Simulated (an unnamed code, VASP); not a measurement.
## One calculation of Bi2Te3, two programs

```
Bi Te
1.0
     4.46881    0.00000    0.00000
    -2.23441    3.87011    0.00000
     0.00000    0.00000   42.32258
Bi Te
6 9
Direct
  0.66667 0.33333 0.17721
  0.00000 0.00000 0.35700
  0.33333 0.66667 0.41010
  0.66667 0.33333 0.58990
  0.00000 0.00000 0.64300
  0.33333 0.66667 0.82279
  0.00000 0.00000 0.21954
  0.33333 0.66667 0.26711
  0.66667 0.33333 0.31467
  0.66667 0.33333 0.45244
  0.00000 0.00000 0.50000
  0.33333 0.66667 0.54756
  0.33333 0.66667 0.68533
  0.66667 0.33333 0.73289
  0.00000 0.00000 0.78046
```

Alike in both runs: task single point; functional PBE; k mesh 9 × 9 × 1; occupations gaussian, width 0.1 eV; no spin polarisation.

|  | VASP | unnamed code |
| --- | --- | --- |
| version | VASP 6.6.1 | unnamed code |
| potentials or method | VASP PAW PBE potentials, release 64 (Bi_d, Te) | scalar-relativistic, plane waves, PAW |
| plane-wave cutoff (eV) | 450 | 420 |
| valence electrons in the cell | 144 | 234 |

```tsv
	VASP	unnamed code	unnamed code less VASP
gap on the k mesh at the Fermi level (eV)	none	none	-
rms of the force components (eV/Å)	0.110	0.113	+0.0029
```

A gap of «none» marks a metal or a gap that the smearing closes. VASP's potentials hold 144 valence electrons a cell and the unnamed code's 234, so a difference there can come from the potentials and not from the codes. The unnamed code's warnings: xc potential rough in thin density.

Neither program's run includes spin-orbit coupling.

Time and hardware:

- unnamed code: 65 s of wall time on 4 threads of an Arm Neoverse V1, started by `dft run input.yaml --threads 4 --pin off --max-ram 9216MiB --backend cpu --events-out ev --progress --plain --runs-dir out`.

Each run was timed once on a shared host, so it is rough. A time includes anything else that the run computed. The unnamed code was a development build. These times show the scale of the cost.
